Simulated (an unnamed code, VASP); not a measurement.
# One calculation of SnSe, two programs

```
Sn Se
1.0
     4.28609    0.00000    0.00000
     0.00000    4.28609    0.00000
     0.00000    0.00000   10.98985
Sn Se
2 2
Direct
  0.50000 0.00000 0.37139
  0.00000 0.50000 0.62861
  0.50000 0.00000 0.62419
  0.00000 0.50000 0.38491
```

Alike in both runs: task single point; functional r2SCAN; k mesh 6 × 6 × 4; occupations gaussian, width 0.05 eV; no spin polarisation.

```csv
,VASP,unnamed code
version,VASP 6.6.1,unnamed code
potentials or method,"VASP PAW PBE potentials, release 64 (Sn_d, Se)","scalar-relativistic, plane waves, PAW"
plane-wave cutoff (eV),520,500
valence electrons in the cell,40,60
```

The unnamed code gave:

```
gap on the k mesh at the Fermi level (eV) : 1.63
least direct gap on the mesh (eV)         : 1.63
rms of the force components (eV/Å)        : 0.214
```

Task: Estimate VASP's values.

Result: gap on the k mesh at the Fermi level (eV): 1.62; least direct gap on the mesh (eV): 1.63; rms of the force components (eV/Å): 0.211.

VASP's potentials were made for PBE, not for r2SCAN. Atom by atom the forces differ by 0.008 eV/Å (rms over components). The functional is the same, so the differences come from potentials, cutoffs and numerics. VASP's potentials hold 40 valence electrons a cell and the unnamed code's 60, so a difference there can come from the potentials and not from the codes.

How long it took:

|  | VASP | unnamed code |
| --- | --- | --- |
| wall time | not given | 23 s |
| run on | 1 core | 1 thread |
| processor | Intel Xeon Platinum 8488C (Sapphire Rapids) | Intel Xeon Platinum 8488C (Sapphire Rapids) |
| launch command | `mpirun -np 1 vasp_std > vasp.out` | `dft run input.yaml --threads 1 --pin off --max-ram 2560MiB --backend cpu --events-out ev --progress --plain --runs-dir out` |

Each run was timed once on a shared host, so it is rough. A time includes anything else that the run computed. The unnamed code was a development build.
